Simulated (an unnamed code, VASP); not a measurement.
## Zr2HS4: VASP beside the unnamed code

The input INCAR:

```
PREC = Accurate ; ENCUT = 400
EDIFF = 1E-6 ; ISMEAR = 0
SIGMA = 0.05 ; LREAL = F
LASPH = T ; NELM = 120
ALGO = Normal ; ISIF = 2
LWAVE = F ; LCHARG = F
LDIPOL = T ; IDIPOL = 3
DIPOL = 0.5 0.5 0.283 ; GGA = PE
IVDW = 12 ; NBANDS = 62
GGA_COMPAT = F ; NELMDL = -8
```

Contents of KPOINTS:

```
regular mesh
0
Gamma
  6 6 1
```

The input POSCAR:

```
Zr2HS4
1.0
    7.2976778227      0.0000000000      0.0000000000
   -3.6488389114      6.3199743831      0.0000000000
    0.0000000000      0.0000000000     20.9171506047
S Zr H
8 4 2
Direct
    0.3333333333      0.1666666667      0.1912306354
    0.3333333333      0.6666666667      0.1912306354
    0.8333333333      0.1666666667      0.1912306354
    0.8333333333      0.6666666667      0.1912306354
    0.1666666667      0.3333333333      0.3306927762
    0.1666666667      0.8333333333      0.3306927762
    0.6666666667      0.3333333333      0.3306927762
    0.6666666667      0.8333333333      0.3306927762
    0.0000000000      0.0000000000      0.2609617058
    0.0000000000      0.5000000000      0.2609617058
    0.5000000000      0.0000000000      0.2609617058
    0.5000000000      0.5000000000      0.2609617058
    0.3435255474      0.6870510948      0.4134000260
    0.4898077859      0.9796155718      0.4134000260
```

Input for the unnamed code:

```yaml
crystal:
  lattice:
    - [7.2976778227, 0.0, 0.0]
    - [-3.6488389114, 6.3199743831, 0.0]
    - [0.0, 0.0, 20.9171506047]
  atoms:
    - { symbol: S, position: [0.3333333333, 0.1666666667, 0.1912306354] }
    - { symbol: S, position: [0.3333333333, 0.6666666667, 0.1912306354] }
    - { symbol: S, position: [0.8333333333, 0.1666666667, 0.1912306354] }
    - { symbol: S, position: [0.8333333333, 0.6666666667, 0.1912306354] }
    - { symbol: Zr, position: [0.0, 0.0, 0.2609617058] }
    - { symbol: Zr, position: [0.0, 0.5, 0.2609617058] }
    - { symbol: Zr, position: [0.5, 0.0, 0.2609617058] }
    - { symbol: Zr, position: [0.5, 0.5, 0.2609617058] }
    - { symbol: S, position: [0.1666666667, 0.3333333333, 0.3306927762] }
    - { symbol: S, position: [0.1666666667, 0.8333333333, 0.3306927762] }
    - { symbol: S, position: [0.6666666667, 0.3333333333, 0.3306927762] }
    - { symbol: S, position: [0.6666666667, 0.8333333333, 0.3306927762] }
    - { symbol: H, position: [0.3435255474, 0.6870510948, 0.413400026] }
    - { symbol: H, position: [0.4898077859, 0.9796155718, 0.413400026] }
basis:
  ecutwfc: 420
kpoints:
  mp_grid: { grid: [6, 6, 1] }
hamiltonian:
  xc: pbe
  pseudopotentials: { kind: paw, paw: { folder: soft_1 } }
  dispersion: d3bj
scf:
  occupations: { method: gaussian, width: 0.05 }
output:
  forces: true
  eigenvalues: true
efield:
  axis: 3
  dipole_correction: true
  ramp_width: 0.04
```

Alike in both runs: task single point; functional PBE; dispersion D3(BJ); k mesh 6 × 6 × 1; occupations gaussian, width 0.05 eV; no spin polarisation.

|  | VASP | unnamed code |
| --- | --- | --- |
| version | VASP 6.6.1 | unnamed code |
| potentials or method | VASP PAW PBE potentials, release 64 (S, Zr_sv, H) | scalar-relativistic, plane waves, PAW |
| plane-wave cutoff (eV) | 400 | 420 |
| valence electrons in the cell | 98 | 98 |

|  | VASP | unnamed code | unnamed code less VASP |
| --- | --- | --- | --- |
| gap on the k mesh at the Fermi level (eV) | 0.88 | 0.88 | -0.001 |
| least direct gap on the mesh (eV) | 0.90 | 0.90 | -0.001 |
| rms of the force components (eV/Å) | 0.566 | 0.566 | -0.0004 |

Cost of the runs:

- unnamed code: 83 s of wall time on 2 threads of an Arm Neoverse N1, started by `dft run input.yaml --threads 2 --pin off --max-ram 6144MiB --backend cpu --events-out ev --progress --plain --runs-dir out`.

Each time is that of a single run on a host shared with other jobs, which can slow it. A time includes anything else that the run computed. The unnamed code was a development build. These times show the scale of the cost.
